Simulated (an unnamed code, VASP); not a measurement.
**One calculation of Ge2H5, two programs**

File INCAR:

```
SYSTEM = Ge2H5
  PREC = Accurate
  ENCUT = 520
  EDIFF = 1E-6
  ISMEAR = 0
  SIGMA = 0.05
  LREAL = .False.
  LASPH = .True.
  NELM = 60
  ALGO = Normal
  ISIF = 2
  LWAVE = .False.
  LCHARG = .False.
  GGA = PE
  IBRION = 2
  NSW = 60
  EDIFFG = -0.03
```

File KPOINTS:

```
Automatic mesh
0
Gamma
  1 1 1
  0 0 0
```

The input POSCAR:

```
Ge2H5
1.0
   12.7000000000      0.0000000000      0.0000000000
    0.0000000000     13.0000000000      0.0000000000
    0.0000000000      0.0000000000     13.3000000000
Ge H
4 10
Direct
    0.3865930531      0.6107898635      0.6082908441
    0.5000000000      0.5000000000      0.5000000000
    0.6134069469      0.3892101365      0.6082908441
    0.6134069469      0.6107898635      0.3917091559
    0.4566024558      0.6791836647      0.6751419279
    0.3165836503      0.6791836647      0.5414397603
    0.3165836503      0.5423960624      0.6751419279
    0.4299905973      0.4316061989      0.4331489162
    0.5433975442      0.3208163353      0.6751419279
    0.6834163497      0.3208163353      0.5414397603
    0.6834163497      0.4576039376      0.6751419279
    0.5433975442      0.6791836647      0.3248580721
    0.6834163497      0.6791836647      0.4585602397
    0.6834163497      0.5423960624      0.3248580721
```

Input for the unnamed code:

```yaml
crystal:
  lattice:
    - [12.7, 0.0, 0.0]
    - [0.0, 13.0, 0.0]
    - [0.0, 0.0, 13.3]
  atoms:
    - { symbol: Ge, position: [0.3865930531, 0.6107898635, 0.6082908441] }
    - { symbol: Ge, position: [0.5, 0.5, 0.5] }
    - { symbol: Ge, position: [0.6134069469, 0.3892101365, 0.6082908441] }
    - { symbol: Ge, position: [0.6134069469, 0.6107898635, 0.3917091559] }
    - { symbol: H, position: [0.4566024558, 0.6791836647, 0.6751419279] }
    - { symbol: H, position: [0.3165836503, 0.6791836647, 0.5414397603] }
    - { symbol: H, position: [0.3165836503, 0.5423960624, 0.6751419279] }
    - { symbol: H, position: [0.4299905973, 0.4316061989, 0.4331489162] }
    - { symbol: H, position: [0.5433975442, 0.3208163353, 0.6751419279] }
    - { symbol: H, position: [0.6834163497, 0.3208163353, 0.5414397603] }
    - { symbol: H, position: [0.6834163497, 0.4576039376, 0.6751419279] }
    - { symbol: H, position: [0.5433975442, 0.6791836647, 0.3248580721] }
    - { symbol: H, position: [0.6834163497, 0.6791836647, 0.4585602397] }
    - { symbol: H, position: [0.6834163497, 0.5423960624, 0.3248580721] }
basis:
  ecutwfc: 420
kpoints:
  mp_grid: { grid: [1, 1, 1] }
hamiltonian:
  xc: pbe
scf:
  occupations: { method: gaussian, width: 0.05 }
output:
  forces: true
  eigenvalues: true
  populations: true
  write_density: true
  write_potential: true
  elf: true
  volumetric_format: npy
relax:
  adjacent_minimum: "off"
  f_tol: 0.03
  max_steps: 40
```

Alike in both runs: task relaxation of the atoms; functional PBE; k mesh 1 × 1 × 1; occupations gaussian, width 0.05 eV; no spin polarisation.

|  | VASP | unnamed code |
| --- | --- | --- |
| version | VASP 6.6.1 | unnamed code |
| potentials or method | VASP PAW PBE potentials, release 64 (Ge_d, H) | scalar-relativistic, plane waves, PAW |
| plane-wave cutoff (eV) | 520 | 420 |
| valence electrons in the cell | 66 | 66 |

```csv
,VASP,unnamed code,unnamed code less VASP
"gap on the k mesh at the Fermi level, each at its own relaxed structure (eV)",5.23,5.25,+0.028
```

The unnamed code's warnings: xc potential rough in thin density.

How long it took:

|  | unnamed code | VASP |
| --- | --- | --- |
| wall time | 15 s | not given |
| run on | 4 threads | 1 core |
| processor | Arm Neoverse V1 | Intel Xeon Platinum 8124M (Skylake/Cascade Lake) |
| launch command | `dft run input.yaml --threads 4 --pin off --max-ram 11264MiB --backend cpu --events-out ev --progress --plain --runs-dir out` | `mpirun -np 1 vasp_gam > vasp.out` |

Each time is that of a single run on a shared host, so it is rough. The unnamed code's time covers its whole relaxation, of 4 steps. The unnamed code was a development build.
